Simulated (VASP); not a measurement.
# InP2N3 (P4mm) in VASP: relaxation of cell and atoms with PBE

Aim: the relaxation of cell and atoms of InP2N3 with PBE.

All numbers are computed with VASP 6.6.1; they aren't measurements. Logs are shortened: lines on timing, memory, paths and dates and some standing lists are left out, and cuts for length are marked.

## (1) The cell of the first run

Symmetry: P4mm, No. 99, tetragonal system. Conventional cell: a = 3.221 Å, b = 3.221 Å, c = 11.244 Å, α = 90.00°, β = 90.00°, γ = 90.00°. In (site symmetry 4mm) has 4 P at 2.69 Å and 5 N at 3.03 to 3.37 Å and 4 In at 3.22 Å within 3.5 Å. Within 3.5 Å of P (site symmetry 4mm) lie 4 In at 2.69 Å and 5 N at 2.99 to 3.43 Å and 4 P at 3.22 Å. P (site symmetry 4mm) has 8 N at 2.90 to 2.92 Å and 4 P at 3.22 Å and 1 In at 3.82 Å within 3.9 Å. N (site symmetry 4mm) has 4 P at 2.90 Å and 9 N at 3.21 to 3.62 Å within 3.8 Å. N (site symmetry 4mm) has 5 P at 2.92 to 3.43 Å and 4 In at 3.03 Å and 5 N at 3.22 to 3.62 Å within 3.8 Å. Within 3.9 Å of N (site symmetry 4mm) lie 4 P at 2.99 Å and 8 N at 3.21 to 3.22 Å and 1 In at 3.37 Å.

The cell was generated, and may not be a known phase.

## (2) Relaxation of cell and atoms, PBE, collinear spin, ferromagnetic start

Input file INCAR:

```
SYSTEM = InP2N3
PREC = Accurate
ENCUT = 600
EDIFF = 1E-7
ISMEAR = 0
SIGMA = 0.1
LREAL = .FALSE.
LASPH = .TRUE.
NELM = 150
ALGO = Normal
ISIF = 3
LWAVE = .FALSE.
LCHARG = .FALSE.
ISPIN = 2
MAGMOM = 0 0 0 1 1 1
LORBIT = 11
GGA = PE
IBRION = 2
NSW = 90
EDIFFG = -0.04
```

Input file KPOINTS:

```
regular mesh
0
G
  6 6 2
  0 0 0
```

Input file POSCAR:

```
InP2N3
1.0
    3.2210285200      0.0000000000      0.0000000000
    0.0000000000      3.2210285200      0.0000000000
    0.0000000000      0.0000000000     11.2441857600
In P N
1 2 3
Direct
    0.5000000000      0.5000000000      0.1515834800
    0.0000000000      0.0000000000      0.0241090300
    0.5000000000      0.5000000000      0.4912769800
    0.0000000000      0.0000000000      0.6514509300
    0.0000000000      0.0000000000      0.3293667700
    0.5000000000      0.5000000000      0.8522117700
```

Potentials or basis: VASP PAW PBE potentials, release 64 (In_d, P, N).

The run is started by

```
$ cat potpaw_PBE.64/In_d/POTCAR potpaw_PBE.64/P/POTCAR potpaw_PBE.64/N/POTCAR > POTCAR
$ mpirun -np 1 vasp_std > vasp.out
```

OUTCAR:

```text
SYSTEM = InP2N3
   PREC = Accurate
   ENCUT = 600
   EDIFF = 1E-7
   ISMEAR = 0
   LREAL = .FALSE.
   LASPH = .TRUE.
   NELM = 150
   ISIF = 3
   ISPIN = 2
   LORBIT = 11
   GGA = PE
   IBRION = 2
   NSW = 90
   EDIFFG = -0.04

 ion  position               nearest neighbor table
   1  0.500  0.500  0.152-   2 2.69   2 2.69   2 2.69   2 2.69
   2  0.000  0.000  0.024-   1 2.69   1 2.69   1 2.69   1 2.69
   3  0.500  0.500  0.491-
   4  0.000  0.000  0.651-
   5  0.000  0.000  0.329-
   6  0.500  0.500  0.852-

  LATTYP: Found a simple tetragonal cell.
 ALAT       =     3.2210285200
 C/A-ratio  =     3.4908681156

  Lattice vectors:

 A1 = (   3.2210285200,   0.0000000000,   0.0000000000)
 A2 = (   0.0000000000,   3.2210285200,   0.0000000000)
 A3 = (   0.0000000000,   0.0000000000,  11.2441857600)

Analysis of symmetry for initial positions (statically):
=====================================================================
 Subroutine PRICEL returns:
 Original cell was already a primitive cell.

 Routine SETGRP: Setting up the symmetry group for a
 simple tetragonal supercell.

 Subroutine GETGRP returns: Found  8 space group operations
 (whereof  8 operations were pure point group operations)
 out of a pool of 16 trial point group operations.

The static configuration has the point symmetry C_4v.

Analysis of symmetry for dynamics (positions and initial velocities):
=====================================================================
 Subroutine PRICEL returns:
 Original cell was already a primitive cell.

 Routine SETGRP: Setting up the symmetry group for a
 simple tetragonal supercell.

 Subroutine GETGRP returns: Found  8 space group operations
 (whereof  8 operations were pure point group operations)
 out of a pool of 16 trial point group operations.

The dynamic configuration has the point symmetry C_4v.

Analysis of structural, dynamic, and magnetic symmetry:
=====================================================================
 Subroutine PRICEL returns:
 Original cell was already a primitive cell.

 Routine SETGRP: Setting up the symmetry group for a
 simple tetragonal supercell.

 Subroutine GETGRP returns: Found  8 space group operations
 (whereof  8 operations were pure point group operations)
 out of a pool of 16 trial point group operations.

The overall configuration has the point symmetry C_4v.

 Subroutine INISYM returns: Found  8 space group operations
 (whereof  8 operations are pure point group operations),
 and found     1 'primitive' translations

----------------------------------------------------------------------------------------

                                     Primitive cell

  volume of cell :     116.6587

  direct lattice vectors                    reciprocal lattice vectors
     3.221028520  0.000000000  0.000000000     0.310459840  0.000000000  0.000000000
     0.000000000  3.221028520  0.000000000     0.000000000  0.310459840  0.000000000
     0.000000000  0.000000000 11.244185760     0.000000000  0.000000000  0.088934852

  length of vectors
     3.221028520  3.221028520 11.244185760     0.310459840  0.310459840  0.088934852

  position of ions in fractional coordinates (direct lattice)
     0.500000000  0.500000000  0.151583480
     0.000000000  0.000000000  0.024109030
     0.500000000  0.500000000  0.491276980
     0.000000000  0.000000000  0.651450930
     0.000000000  0.000000000  0.329366770
     0.500000000  0.500000000  0.852211770

  ion indices of the primitive-cell ions
   primitive index   ion index
                 1           1
                 2           2
                 3           3
                 4           4
                 5           5
                 6           6

----------------------------------------------------------------------------------------

 KPOINTS: regular mesh

Automatic generation of k-mesh.
 Grid dimensions read from file:
 generate k-points for:    6    6    2

 Generating k-lattice:

  Cartesian coordinates                     Fractional coordinates (reciprocal lattice)
     0.051743307  0.000000000  0.000000000     0.166666667  0.000000000  0.000000000
     0.000000000  0.051743307  0.000000000     0.000000000  0.166666667  0.000000000
     0.000000000  0.000000000  0.044467426     0.000000000  0.000000000  0.500000000

  Length of vectors
     0.051743307  0.051743307  0.044467426

  Shift w.r.t. Gamma in fractional coordinates (k-lattice)
     0.000000000  0.000000000  0.000000000

 Subroutine IBZKPT returns following result:
 ===========================================

 Found     20 irreducible k-points:

 Following reciprocal coordinates:
            Coordinates               Weight
  0.000000  0.000000  0.000000      1.000000
  0.166667  0.000000  0.000000      4.000000
  0.333333  0.000000  0.000000      4.000000
  0.500000  0.000000  0.000000      2.000000
  0.166667  0.166667  0.000000      4.000000
  0.333333  0.166667  0.000000      8.000000
[... 12 lines left out ...]
  0.500000  0.333333  0.500000      4.000000
  0.500000  0.500000  0.500000      1.000000
   k-points           NKPTS =     20   k-points in BZ     NKDIM =     20   number of bands    NBANDS=     25
   number of dos      NEDOS =    301   number of ions     NIONS =      6
   total plane-waves  NPLWV =  70560
   dimension x,y,z NGX =    28 NGY =   28 NGZ =   90
   dimension x,y,z NGXF=    56 NGYF=   56 NGZF=  180
   ions per type =               1   2   3
   NGX,Y,Z   is equivalent  to a cutoff of  14.45, 14.45, 13.31 a.u.
   NGXF,Y,Z  is equivalent  to a cutoff of  28.90, 28.90, 26.61 a.u.
 SYSTEM =  InP2N3
   PREC   = accura    normal or accurate (medium, high low for compatibility)
   ISTART =      0    job   : 0-new  1-cont  2-samecut
   ICHARG =      2    charge: 1-file 2-atom 10-const
   ISPIN  =      2    spin polarized calculation?
   LNONCOLLINEAR =      F non collinear calculations
   LSORBIT =      F    spin-orbit coupling
   LASPH  =      T    aspherical Exc in radial PAW
   ENCUT  =  600.0 eV  44.10 Ry    6.64 a.u.   6.43  6.43 22.46*2*pi/ulx,y,z
   NELM   =    150;   NELMIN=  2; NELMDL= -5     # of ELM steps
   EDIFF  = 0.1E-06   stopping-criterion for ELM
   LREAL  =      F    real-space projection
   EDIFFG = -.4E-01   stopping-criterion for IOM
   NSW    =     90    number of steps for IOM
   IBRION =      2    ionic relax: 0-MD 1-quasi-New 2-CG
   NFREE  =      1    steps in history (QN), initial steepest desc. (CG)
   ISIF   =      3    stress and relaxation
   ISYM   =      2    0-nonsym 1-usesym 2-fastsym
   POTIM  = 0.5000    time-step for ionic-motion
   TEBEG  =    0.0;   TEEND  =   0.0 temperature during run
   PSTRESS=    0.0 pullay stress
   NELECT =      38.0000    total number of electrons
   NUPDOWN=      -1.0000    fix difference up-down
   EMIN   =  10.00;   EMAX   =-10.00  energy-range for DOS
   EFERMI =   0.00;   METHOD = LEGACY
   ISMEAR =     0;   SIGMA  =   0.10  broadening in eV -4-tet -1-fermi 0-gaus
   EFERMI_NEDOS =   21; number of points for ismear=-14 and -15
   IALGO  =     38    algorithm
   IMIX   =      4    mixing-type and parameters
     AMIX     =   0.40;   BMIX     =  1.00
     AMIX_MAG =   1.60;   BMIX_MAG =  1.00
  volume/ion in A,a.u.               =      19.44       131.21
  Fermi-wavevector in a.u.,A,eV,Ry     =   1.126411  2.128609 17.263103  1.268802
  Thomas-Fermi vector in A             =   2.263093
   LORBIT       =     11    0 simple, 1 ext, 2 COOP (PROOUT), +10 PAW based schemes
   GGA     = PE    functional components
   LHFCALC =     F    Hartree Fock is set to
   AEXX    =    0.0000 exact exchange contribution
   IVDW    =     0    specifies the selected vdW correction
   LEPSILON=     F    determine dielectric tensor
   LRPA    =     F    only Hartree local field effects (RPA)
 conjugate gradient relaxation of ions
 spin polarized calculation
 Gauss-broadening in eV      SIGMA  =   0.10
  energy-cutoff  :      600.00
  volume of cell :      116.66
 maximum number of plane-waves:      3957
 NGX is ok and might be reduce to    28

--------------------------------------- Ionic step        1  -------------------------------------------

 number of electron      37.9999998 magnetization       4.6632741

 Free energy of the ion-electron system (eV)
  ---------------------------------------------------
  ext. energy  EPLUGINS =         0.00000000
  ---------------------------------------------------
  free energy    TOTEN  =       -21.17674565 eV

  energy without entropy =      -21.15816653  energy(sigma->0) =      -21.16745609

 E-fermi :   2.8825     XC(G=0):  -9.2769

 val. band max:        2.8751979608   @ k =   0.5000   0.3333   0.5000
 cond. band min:       2.8856678995   @ k =   0.5000   0.5000   0.5000
 fundamental gap:      0.0104699387
 Fermi energy:         2.8824978913

 spin component 1

 k-point     1 :       0.0000    0.0000    0.0000
  band No.  band energies     occupation
      1     -11.9539      1.00000
      2     -11.7687      1.00000
      3     -11.5510      1.00000
      4     -11.5510      1.00000
      5     -11.4927      1.00000
      6     -11.4645      1.00000
[... 1149 lines left out ...]
  energy  without entropy=      -21.1581665348  energy(sigma->0) =      -21.16745609

--------------------------------------- Ionic step        2  -------------------------------------------

 number of electron      38.0000002 magnetization       3.9034633

 E-fermi :   4.1042     XC(G=0):  -9.9384

 val. band max:        4.0344458541   @ k =   0.3333   0.3333   0.5000
 cond. band min:       4.1123599367   @ k =   0.3333   0.1667   0.0000
 fundamental gap:      0.0779140826
 Fermi energy:         4.1042122914

 spin component 1

 k-point     1 :       0.0000    0.0000    0.0000
  band No.  band energies     occupation
      1     -11.0170      1.00000
      2     -10.7832      1.00000
      3     -10.6664      1.00000
      4     -10.4882      1.00000
      5     -10.4882      1.00000
      6     -10.4082      1.00000
[... 1185 lines left out ...]
  FREE ENERGIE OF THE ION-ELECTRON SYSTEM (eV)
  ---------------------------------------------------
  free  energy   TOTEN  =       -25.4679289590 eV

  energy  without entropy=      -25.4506671265  energy(sigma->0) =      -25.45929804

 E-fermi :  10.4212     XC(G=0): -12.2434

 val. band max:       10.4105688613   @ k =   0.1667   0.1667   0.0000
 cond. band min:      10.4393530912   @ k =   0.3333   0.0000   0.0000
 fundamental gap:      0.0287842299
 Fermi energy:        10.4211682245

 spin component 1

 k-point     1 :       0.0000    0.0000    0.0000
  band No.  band energies     occupation
      1      -9.2761      1.00000
      2      -8.2501      1.00000
      3      -6.0108      1.00000
      4      -5.4608      1.00000
      5      -4.7139      1.00000
      6      -4.4021      1.00000
[... 1112 lines left out ...]
     24      14.4442      0.00000
     25      15.7716      0.00000

[... ionic steps 4 to 37 ...]

--------------------------------------- Ionic step       38  -------------------------------------------

 number of electron      38.0000003 magnetization      -0.0000015

 number of electron      38.0000003 magnetization       0.0000004

------------------------ aborting loop because EDIFF is reached ----------------------------------------

  FORCE on cell =-STRESS in cart. coord.  units (eV):
  Direction    XX          YY          ZZ          XY          YZ          ZX
  --------------------------------------------------------------------------------------
  -------------------------------------------------------------------------------------
  Total        0.1052654      0.1052654     -0.0277101      0.0000000      0.0000000     -0.0000000
  in kB        2.2251807      2.2251807     -0.5857565      0.0000000      0.0000000     -0.0000000
  external PRESSURE =       1.2882016 kB  Pullay stress =       0.0000000 kB
[... 67 lines left out ...]
  energy  without entropy=      -31.9617882203  energy(sigma->0) =      -31.96919418

--------------------------------------- Ionic step       40  -------------------------------------------

 number of electron      38.0000003 magnetization      -0.0000000

 Free energy of the ion-electron system (eV)
  ---------------------------------------------------
  ext. energy  EPLUGINS =         0.00000000
  ---------------------------------------------------
  free energy    TOTEN  =       -31.97713399 eV

  energy without entropy =      -31.96314376  energy(sigma->0) =      -31.97013888

 E-fermi :   7.7686     XC(G=0): -11.2440

 val. band max:        7.7456762450   @ k =   0.3333   0.3333   0.0000
 cond. band min:       7.8382682578   @ k =   0.3333   0.0000   0.5000
 fundamental gap:      0.0925920128
 Fermi energy:         7.7685979879

 spin component 1

 k-point     1 :       0.0000    0.0000    0.0000
  band No.  band energies     occupation
      1     -12.6255      1.00000
      2      -9.0623      1.00000
      3      -7.5802      1.00000
      4      -7.4163      1.00000
      5      -6.7245      1.00000
      6      -6.7245      1.00000
[... 1145 lines left out ...]
  FREE ENERGIE OF THE ION-ELECTRON SYSTEM (eV)
  ---------------------------------------------------
  free  energy   TOTEN  =       -31.9771339915 eV

  energy  without entropy=      -31.9631437648  energy(sigma->0) =      -31.97013888

 reached required accuracy - stopping structural energy minimisation

 total charge

# of ion       s       p       d       tot
------------------------------------------
    1        0.802   0.723   9.994  11.519
    2        1.194   1.041   0.000   2.235
    3        1.194   1.097   0.000   2.291
    4        1.276   2.298   0.000   3.574
    5        1.265   2.429   0.000   3.695
    6        1.297   2.200   0.000   3.497
--------------------------------------------------
tot          7.028   9.787   9.994  26.810

 magnetization (x)

# of ion       s       p       d       tot
------------------------------------------
    1       -0.000  -0.000  -0.000  -0.000
    2       -0.000   0.000   0.000   0.000
    3       -0.000  -0.000   0.000  -0.000
    4        0.000   0.000   0.000   0.000
    5       -0.000   0.000   0.000   0.000
    6        0.000  -0.000   0.000  -0.000
--------------------------------------------------
tot         -0.000   0.000  -0.000  -0.000
```

Run time: 45 min. Hardware: 1 thread of Intel Xeon 6975P-C (Granite Rapids), shared host; peak memory 0.41 GiB.

What came out:

| Quantity | Value |
| --- | --- |
| Free energy | -31.9771 eV |
| Relaxed volume | 12.68 Å³/atom |
| Relaxed cell | a = 3.022 Å, b = 3.022 Å, c = 8.328 Å, α = 90.00°, β = 90.00°, γ = 90.00° |
| Space group after relaxing (to 0.1 Å) | P4mm (No. 99) |
| Energy gained by relaxing | 1800.1 meV/atom |
| Ionic steps | 40 |
| Pressure after relaxing | -0.1 GPa |
| Largest force after relaxing | 0.038 eV/Å |
| Band gap on the k mesh | zero (filled and empty bands overlap) |
| Net moment | 0.00 μB per cell |
| Valence electrons inside the program's atomic spheres | In 11.52; P 2.23, 2.29; N 3.57, 3.69, 3.50 |

Forces on the atoms (eV/Å):
```
In   0.000  0.000  0.014
P    0.000  0.000  0.022
P    0.000  0.000 -0.038
N    0.000  0.000 -0.012
N    0.000  0.000 -0.025
N    0.000  0.000  0.038
```

Step by step:
```csv
step,energy change (eV),largest force (eV/Å),pressure (GPa),volume (Å³)
1,0.0000,1.7268,-7.65,116.66
2,-1.3631,2.4918,-8.23,101.64
3,-4.2912,7.0655,9.90,69.66
4,-3.5764,8.2523,41.04,59.95
5,-4.2304,7.4748,15.06,67.44
6,-4.5883,7.2753,18.91,65.54
7,-4.9553,6.1325,37.39,60.03
8,-5.8192,5.2717,33.24,60.82
9,-7.7783,3.7497,23.70,63.23
10,-9.0565,1.2937,11.61,68.24
11,-9.0957,1.0543,10.62,68.91
12,-9.1794,1.3378,8.64,70.28
13,-9.2064,2.2875,4.40,73.06
14,-9.2495,1.9695,6.31,71.61
15,-9.2510,2.0739,5.59,72.09
16,-9.4590,2.2356,1.46,73.97
17,-9.8250,2.1717,-6.34,79.80
18,-9.8909,1.9931,-8.05,82.77
19,-10.0410,1.0138,-4.48,82.03
20,-10.0483,1.6635,-3.34,81.85
21,-10.1381,1.6461,-2.81,80.62
22,-10.3779,1.5261,-0.35,77.01
23,-10.5178,1.0353,9.06,70.10
24,-10.5454,1.3459,5.05,72.38
25,-10.6458,0.8519,1.76,73.01
26,-10.6579,0.6551,0.01,73.43
27,-10.6586,0.6121,0.32,73.35
28,-10.6913,0.5202,0.27,73.64
29,-10.7140,0.7464,0.60,74.17
30,-10.7441,0.4712,0.03,74.78
31,-10.7639,0.4722,-0.82,76.03
32,-10.7878,0.3209,-0.44,75.96
33,-10.7908,0.3398,-0.19,75.93
34,-10.7977,0.0944,-0.14,75.73
35,-10.7978,0.1131,-0.12,75.71
36,-10.7989,0.0645,0.45,75.55
37,-10.7989,0.0649,0.44,75.55
38,-10.7998,0.0486,0.13,75.79
39,-10.7999,0.0531,-0.04,75.93
40,-10.8004,0.0384,-0.06,76.06
```

Final structure:
```
In P N
1.0
     3.02218    0.00000    0.00000
     0.00000    3.02218    0.00000
     0.00000    0.00000    8.32757
In P N
1 2 3
Direct
  0.50000 0.50000 0.23137
  0.00000 0.00000 0.90076
  0.50000 0.50000 0.57511
  0.00000 0.00000 0.49595
  0.00000 0.00000 0.32863
  0.50000 0.50000 0.96818
```

Levels at points of the mesh, in eV from the Fermi level:
Spin up:
```tsv
k point	band 17	band 18	band 19	band 20	band 21	band 22
(0.00, 0.00, 0.00)	-2.34	-0.93	-0.93	0.13	2.19	5.22
(0.50, 0.00, 0.00)	-1.89	0.58	1.37	1.45	1.64	2.33
(0.50, 0.50, 0.00)	-4.28	-3.31	-0.73	-0.07	2.52	2.52
(0.00, 0.00, 0.50)	-2.46	-0.90	-0.90	0.96	2.17	4.71
(0.50, 0.00, 0.50)	-0.92	0.58	0.73	1.19	1.92	2.22
(0.50, 0.50, 0.50)	-4.14	-3.15	-1.23	0.10	1.72	1.72
```
Spin down:
| k point | band 16 | band 17 | band 18 | band 19 | band 20 | band 21 | band 22 | band 23 |
| --- | --- | --- | --- | --- | --- | --- | --- | --- |
| (0.00, 0.00, 0.00) | -2.90 | -2.34 | -0.93 | -0.93 | 0.13 | 2.19 | 5.22 | 5.22 |
| (0.50, 0.00, 0.00) | -2.09 | -1.89 | 0.58 | 1.37 | 1.45 | 1.64 | 2.33 | 2.54 |
| (0.50, 0.50, 0.00) | -4.28 | -4.28 | -3.31 | -0.73 | -0.07 | 2.52 | 2.52 | 2.68 |
| (0.00, 0.00, 0.50) | -3.38 | -2.46 | -0.90 | -0.90 | 0.96 | 2.17 | 4.71 | 5.10 |
| (0.50, 0.00, 0.50) | -1.89 | -0.92 | 0.58 | 0.73 | 1.19 | 1.92 | 2.22 | 2.54 |
| (0.50, 0.50, 0.50) | -4.14 | -4.14 | -3.15 | -1.23 | 0.10 | 1.72 | 1.72 | 3.42 |

Caveat: the volume moved by over 15 % at a fixed basis, so the end points are rough; spin-orbit coupling is left out, which moves the levels of the heavy elements.

The gap in the log of VASP goes by the Fermi energy; the results here count the filled bands.